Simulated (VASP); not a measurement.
Write the native input for VASP 6.6.1 that does the following.

| Item | Value |
| --- | --- |
| Task | single point |
| Functional | PBEsol |
| Potentials or basis | VASP PAW PBE potentials, release 64 (K_sv) |
| Cutoff | 520 eV |
| k mesh | 12 × 12 × 6 |
| Occupations | gaussian, width 0.15 eV |
| Spin | no spin polarisation |
| Dipole correction | no |
| Further INCAR settings | ALGO = Fast; EDIFF = 1e-07; NBANDS = 16 |

The structure of K lies in POSCAR:

```
K
1.0
    4.6671481000      0.0000000000      0.0000000000
   -2.3335740500      4.0418688178      0.0000000000
    0.0000000000      0.0000000000      7.8299713200
K
2
Direct
    0.3333333333      0.6666666667      0.2500000000
    0.6666666667      0.3333333333      0.7500000000
```

This isn't the form of K at room conditions, which is bcc.

This cell differs from its parent crystal: strain -0.0200 x Voigt [1, 1, 0, 0, 0, 0].

One way to write it, as run:

INCAR

```
PREC = Accurate ; ENCUT = 520
EDIFF = 1E-7 ; ISMEAR = 0
SIGMA = 0.15 ; LREAL = False
LASPH = True ; NELM = 80
ALGO = Fast ; ISIF = 2
LWAVE = False ; LCHARG = False
GGA = PS ; NBANDS = 16
```

KPOINTS

```
Automatic mesh
0
Gamma
  12 12 6
```

Potentials or basis: VASP PAW PBE potentials, release 64 (K_sv).

Launch:

```sh
$ cat potpaw_PBE.64/K_sv/POTCAR > POTCAR
$ mpirun -np 1 vasp_std > vasp.out
```

It gave:

The pressure is -0.1 GPa. The band gap on the k mesh is zero (bands 9 and 10 overlap by 2.69 eV).

Caveat: the cell differs from its parent crystal (strain -0.0200 x Voigt [1, 1, 0, 0, 0, 0]); the PAW data sets were made with another functional, which shifts forces and pressure a little.

Run time: 4 min on 1 thread of AMD EPYC 7R43 64-Core Processor (Zen 3), on a shared host, peak memory 0.31 GiB.
